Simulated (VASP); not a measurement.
# Mg (Pm-3m) in VASP: single point with PBEsol

Aim: the single point of Mg with PBEsol.

All numbers are computed with VASP 6.6.1; they aren't measurements. Logs are shortened: lines on timing, memory, paths and dates and some standing lists are left out, and cuts for length are marked.

## 1. The cell of the first run

It takes space group Pm-3m (No. 221, cubic). The conventional cell has a = 4.946 Å, b = 4.946 Å, c = 4.946 Å, α = 90.00°, β = 90.00°, γ = 90.00°.

This isn't the form of Mg at room conditions, which is hcp.

## 2. Single point, PBEsol

INCAR reads:

```
PREC = Accurate
ENCUT = 600
EDIFF = 1E-6
ISMEAR = -1
SIGMA = 0.01
LREAL = F
LASPH = T
NELM = 120
ALGO = Normal
ISIF = 2
LWAVE = F
LCHARG = F
GGA = PS
NBANDS = 7
GGA_COMPAT = F
```

KPOINTS reads:

```
Automatic mesh
0
Gamma
  5 5 5
```

POSCAR reads:

```
Mg
1.0
    4.9459070000      0.0000000000      0.0000000000
    0.0000000000      4.9459070000      0.0000000000
    0.0000000000      0.0000000000      4.9459070000
Mg
1
Direct
    0.0000000000      0.0000000000      0.0000000000
```

Potentials or basis: VASP PAW PBE potentials, release 64 (Mg).

Run with:

```
$ cat potpaw_PBE.64/Mg/POTCAR > POTCAR
$ mpirun -np 1 vasp_std > vasp.out
```

OUTCAR:

```text
PREC = Accurate
   ENCUT = 600
   EDIFF = 1E-6
   ISMEAR = -1
   LREAL = F
   LASPH = T
   NELM = 120
   ISIF = 2
   GGA = PS

 ion  position               nearest neighbor table
   1  0.000  0.000  0.000-

  LATTYP: Found a simple cubic cell.
 ALAT       =     4.9459070000

  Lattice vectors:

 A1 = (   4.9459070000,   0.0000000000,   0.0000000000)
 A2 = (   0.0000000000,   4.9459070000,   0.0000000000)
 A3 = (   0.0000000000,   0.0000000000,   4.9459070000)

Analysis of symmetry for initial positions (statically):
=====================================================================
 Subroutine PRICEL returns:
 Original cell was already a primitive cell.

 Routine SETGRP: Setting up the symmetry group for a
 simple cubic supercell.

 Subroutine GETGRP returns: Found 48 space group operations
 (whereof 48 operations were pure point group operations)
 out of a pool of 48 trial point group operations.

The static configuration has the point symmetry O_h .

Analysis of symmetry for dynamics (positions and initial velocities):
=====================================================================
 Subroutine PRICEL returns:
 Original cell was already a primitive cell.

 Routine SETGRP: Setting up the symmetry group for a
 simple cubic supercell.

 Subroutine GETGRP returns: Found 48 space group operations
 (whereof 48 operations were pure point group operations)
 out of a pool of 48 trial point group operations.

The dynamic configuration has the point symmetry O_h .

 Subroutine INISYM returns: Found 48 space group operations
 (whereof 48 operations are pure point group operations),
 and found     1 'primitive' translations

----------------------------------------------------------------------------------------

                                     Primitive cell

  volume of cell :     120.9868

  direct lattice vectors                    reciprocal lattice vectors
     4.945907000  0.000000000  0.000000000     0.202187384  0.000000000  0.000000000
     0.000000000  4.945907000  0.000000000     0.000000000  0.202187384  0.000000000
     0.000000000  0.000000000  4.945907000     0.000000000  0.000000000  0.202187384

  length of vectors
     4.945907000  4.945907000  4.945907000     0.202187384  0.202187384  0.202187384

  position of ions in fractional coordinates (direct lattice)
     0.000000000  0.000000000  0.000000000

  ion indices of the primitive-cell ions
   primitive index   ion index
                 1           1

----------------------------------------------------------------------------------------

 KPOINTS: Automatic mesh

Automatic generation of k-mesh.
 Grid dimensions read from file:
 generate k-points for:    5    5    5

 Generating k-lattice:

  Cartesian coordinates                     Fractional coordinates (reciprocal lattice)
     0.040437477  0.000000000  0.000000000     0.200000000  0.000000000  0.000000000
     0.000000000  0.040437477  0.000000000     0.000000000  0.200000000  0.000000000
     0.000000000  0.000000000  0.040437477     0.000000000  0.000000000  0.200000000

  Length of vectors
     0.040437477  0.040437477  0.040437477

  Shift w.r.t. Gamma in fractional coordinates (k-lattice)
     0.000000000  0.000000000  0.000000000

 Subroutine IBZKPT returns following result:
 ===========================================

 Found     10 irreducible k-points:

 Following reciprocal coordinates:
            Coordinates               Weight
  0.000000  0.000000  0.000000      1.000000
  0.200000  0.000000  0.000000      6.000000
  0.400000  0.000000  0.000000      6.000000
  0.200000  0.200000  0.000000     12.000000
  0.400000  0.200000  0.000000     24.000000
  0.400000  0.400000  0.000000     12.000000
  0.200000  0.200000  0.200000      8.000000
  0.400000  0.200000  0.200000     24.000000
  0.400000  0.400000  0.200000     24.000000
  0.400000  0.400000  0.400000      8.000000
   k-points           NKPTS =     10   k-points in BZ     NKDIM =     10   number of bands    NBANDS=      7
   number of dos      NEDOS =    301   number of ions     NIONS =      1
   total plane-waves  NPLWV =  64000
   dimension x,y,z NGX =    40 NGY =   40 NGZ =   40
   dimension x,y,z NGXF=    80 NGYF=   80 NGZF=   80
   ions per type =               1
   NGX,Y,Z   is equivalent  to a cutoff of  13.45, 13.45, 13.45 a.u.
   NGXF,Y,Z  is equivalent  to a cutoff of  26.89, 26.89, 26.89 a.u.
 SYSTEM =  unknown system
   PREC   = accura    normal or accurate (medium, high low for compatibility)
   ISTART =      0    job   : 0-new  1-cont  2-samecut
   ICHARG =      2    charge: 1-file 2-atom 10-const
   ISPIN  =      1    spin polarized calculation?
   LNONCOLLINEAR =      F non collinear calculations
   LSORBIT =      F    spin-orbit coupling
   LASPH  =      T    aspherical Exc in radial PAW
   ENCUT  =  600.0 eV  44.10 Ry    6.64 a.u.   9.88  9.88  9.88*2*pi/ulx,y,z
   NELM   =    120;   NELMIN=  2; NELMDL= -5     # of ELM steps
   EDIFF  = 0.1E-05   stopping-criterion for ELM
   LREAL  =      F    real-space projection
   EDIFFG = 0.1E-04   stopping-criterion for IOM
   NSW    =      0    number of steps for IOM
   IBRION =     -1    ionic relax: 0-MD 1-quasi-New 2-CG
   NFREE  =      0    steps in history (QN), initial steepest desc. (CG)
   ISIF   =      2    stress and relaxation
   ISYM   =      2    0-nonsym 1-usesym 2-fastsym
   POTIM  = 0.5000    time-step for ionic-motion
   TEBEG  =    0.0;   TEEND  =   0.0 temperature during run
   PSTRESS=    0.0 pullay stress
   NELECT =       2.0000    total number of electrons
   NUPDOWN=      -1.0000    fix difference up-down
   EMIN   =  10.00;   EMAX   =-10.00  energy-range for DOS
   EFERMI =   0.00;   METHOD = LEGACY
   ISMEAR =    -1;   SIGMA  =   0.01  broadening in eV -4-tet -1-fermi 0-gaus
   EFERMI_NEDOS =   21; number of points for ismear=-14 and -15
   IALGO  =     38    algorithm
   IMIX   =      4    mixing-type and parameters
     AMIX     =   0.40;   BMIX     =  1.00
     AMIX_MAG =   1.60;   BMIX_MAG =  1.00
  volume/ion in A,a.u.               =     120.99       816.46
  Fermi-wavevector in a.u.,A,eV,Ry     =   0.417035  0.788081  2.366298  0.173918
  Thomas-Fermi vector in A             =   1.377019
   LORBIT       =      0    0 simple, 1 ext, 2 COOP (PROOUT), +10 PAW based schemes
   GGA     = PS    functional components
   LHFCALC =     F    Hartree Fock is set to
   AEXX    =    0.0000 exact exchange contribution
   IVDW    =     0    specifies the selected vdW correction
   LEPSILON=     F    determine dielectric tensor
   LRPA    =     F    only Hartree local field effects (RPA)
 non-spin polarized calculation
  energy-cutoff  :      600.00
  volume of cell :      120.99
 maximum number of plane-waves:      4048
 NGX is ok and might be reduce to    40

 number of electron       2.0000000 magnetization

 Free energy of the ion-electron system (eV)
  ---------------------------------------------------
  ext. energy  EPLUGINS =         0.00000000
  ---------------------------------------------------
  free energy    TOTEN  =        -0.13684189 eV

  energy without entropy =       -0.13684189  energy(sigma->0) =       -0.13684189

 E-fermi :  -2.3649     XC(G=0):  -4.0554

 val. band max:       -2.5990266531   @ k =   0.4000   0.4000   0.4000
 cond. band min:      -1.2835442536   @ k =   0.4000   0.0000   0.0000
 fundamental gap:      1.3154823996
 Fermi energy:        -2.3649450172

 k-point     1 :       0.0000    0.0000    0.0000
  band No.  band energies     occupation
      1      -4.3681      2.00000
      2       1.4726      0.00000
      3       1.4726      0.00000
      4       1.4726      0.00000
      5       2.7240      0.00000
      6       2.8833      0.00000
      7       2.8833      0.00000

 k-point     2 :       0.2000    0.0000    0.0000
  band No.  band energies     occupation
      1      -4.1844      2.00000
      2       0.0252      0.00000
      3       1.6227      0.00000
      4       1.6227      0.00000
      5       3.0038      0.00000
      6       3.0725      0.00000
      7       4.6495      0.00000

 k-point     3 :       0.4000    0.0000    0.0000
  band No.  band energies     occupation
      1      -3.7674      2.00000
      2      -1.2835      0.00000
      3       1.9372      0.00000
      4       1.9372      0.00000
      5       3.5084      0.00000
      6       3.6335      0.00000
      7       4.9343      0.00000

 k-point     4 :       0.2000    0.2000    0.0000
  band No.  band energies     occupation
      1      -4.0013      2.00000
      2       0.1759      0.00000
      3       0.2320      0.00000
      4       1.7701      0.00000
      5       3.2368      0.00000
      6       4.2116      0.00000
      7       4.9207      0.00000

 k-point     5 :       0.4000    0.2000    0.0000
  band No.  band energies     occupation
      1      -3.5867      2.00000
      2      -1.0972      0.00000
      3       0.6067      0.00000
      4       2.0766      0.00000
      5       3.0518      0.00000
      6       3.8022      0.00000
      7       5.1183      0.00000

 k-point     6 :       0.4000    0.4000    0.0000
  band No.  band energies     occupation
      1      -3.1801      2.00000
      2      -0.6797      0.00000
      3      -0.6533      0.00000
      4       1.7170      0.00000
      5       2.3614      0.00000
      6       4.3098      0.00000
      7       5.4983      0.00000

 k-point     7 :       0.2000    0.2000    0.2000
  band No.  band energies     occupation
      1      -3.8189      2.00000
      2       0.3377      0.00000
      3       0.4010      0.00000
      4       0.4010      0.00000
      5       4.0517      0.00000
      6       4.7019      0.00000
      7       4.7019      0.00000

 k-point     8 :       0.4000    0.2000    0.2000
  band No.  band energies     occupation
      1      -3.4063      2.00000
      2      -0.9129      0.00000
      3       0.7715      0.00000
      4       0.7772      0.00000
      5       3.1002      0.00000
      6       3.4745      0.00000
      7       4.9262      0.00000

 k-point     9 :       0.4000    0.4000    0.2000
  band No.  band energies     occupation
      1      -3.0009      2.00000
      2      -0.5006      0.00000
      3      -0.4794      0.00000
      4       1.1418      0.00000
      5       1.9251      0.00000
      6       3.7391      0.00000
      7       3.8488      0.00000

 k-point    10 :       0.4000    0.4000    0.4000
  band No.  band energies     occupation
      1      -2.5990      2.00000
      2      -0.0984      0.00000
      3      -0.0933      0.00000
      4      -0.0933      0.00000
      5       2.3349      0.00000
      6       2.5372      0.00000
      7       2.5372      0.00000

------------------------ aborting loop because EDIFF is reached ----------------------------------------

  FORCE on cell =-STRESS in cart. coord.  units (eV):
  Direction    XX          YY          ZZ          XY          YZ          ZX
  --------------------------------------------------------------------------------------
  -------------------------------------------------------------------------------------
  Total       -0.3355809     -0.3355809     -0.3355809      0.0000000      0.0000000      0.0000000
  in kB       -4.4439581     -4.4439581     -4.4439581      0.0000000      0.0000000      0.0000000
  external PRESSURE =      -4.4439581 kB  Pullay stress =       0.0000000 kB

 VOLUME and BASIS-vectors are now :
 -----------------------------------------------------------------------------
  energy-cutoff  :      600.00
  volume of cell :      120.99
      direct lattice vectors                 reciprocal lattice vectors
     4.945907000  0.000000000  0.000000000     0.202187384  0.000000000  0.000000000
     0.000000000  4.945907000  0.000000000     0.000000000  0.202187384  0.000000000
     0.000000000  0.000000000  4.945907000     0.000000000  0.000000000  0.202187384

 POSITION                                       TOTAL-FORCE (eV/Angst)
 -----------------------------------------------------------------------------------
      0.00000      0.00000      0.00000         0.000000      0.000000      0.000000
 -----------------------------------------------------------------------------------
    total drift:                               -0.000000     -0.000000     -0.000000

  FREE ENERGIE OF THE ION-ELECTRON SYSTEM (eV)
  ---------------------------------------------------
  free  energy   TOTEN  =        -0.1368418936 eV

  energy  without entropy=       -0.1368418936  energy(sigma->0) =       -0.13684189
```

Run time: 16 s. Hardware: 1 thread of Intel Xeon 8481C, shared host; peak memory 0.22 GiB.

What came out:

```
Free energy            : -0.1368 eV
Pressure               : -0.4 GPa
Band gap on the k mesh : 1.32 eV (least direct gap 2.48 eV)
```

Caveat: the PAW data sets were made with another functional, which shifts forces and pressure a little; an odd mesh through Γ misses points on the zone boundary, where band edges can lie.
